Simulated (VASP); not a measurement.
Here is a VASP 6.6.1 calculation.

INCAR

```
ALGO     = Normal         # electronic algorithm
EDIFF    = 1E-6           # SCF threshold, eV
ENCUT    = 520            # plane-wave cutoff, eV
GGA      = CA             # functional
ISIF     = 2              # what is computed and relaxed
ISMEAR   = 0              # smearing method
LASPH    = T              # aspherical terms in the spheres
LCHARG   = F              # write CHGCAR
LREAL    = F              # projectors in reciprocal space
LWAVE    = F              # write WAVECAR
NBANDS   = 17             # bands
NELM     = 60             # most SCF steps
PREC     = Accurate       # precision mode
SIGMA    = 0.1            # smearing width, eV
```

KPOINTS

```
k-points
0
Gamma
  6 6 6
```

POSCAR

```
CaPd
1.0
    3.5266000000     -0.0736600000     -0.0607900000
   -0.0736600000      3.5329100000      0.0003500000
   -0.0607900000      0.0003500000      3.4657800000
Ca Pd
1 1
Direct
    0.0102849256      0.9841763360      0.0334200931
    0.5180900000      0.5085300000      0.4908600000
```

Potentials or basis: VASP PAW LDA potentials, release 64 (Ca_sv, Pd).

Launch:

```console
$ cat potpaw_LDA.64/Ca_sv/POTCAR potpaw_LDA.64/Pd/POTCAR > POTCAR
$ mpirun -np 1 vasp_std > vasp.out
```

(1) Predict the band gap on the k mesh.

(2) Predict the largest force.

(3) Predict the pressure.

Results:

(1) zero (bands 10 and 11 overlap by 0.80 eV).

(2) 0.370 eV/Å.

(3) -3.8 GPa.

Caveat: the cell stands under tension.

Cost: the LDA single point behind this (2 atoms in its input) took 56 s (wall time) on one MPI rank of Intel Xeon Platinum 8259CL (Skylake/Cascade Lake). The host was shared, so the time is rough.
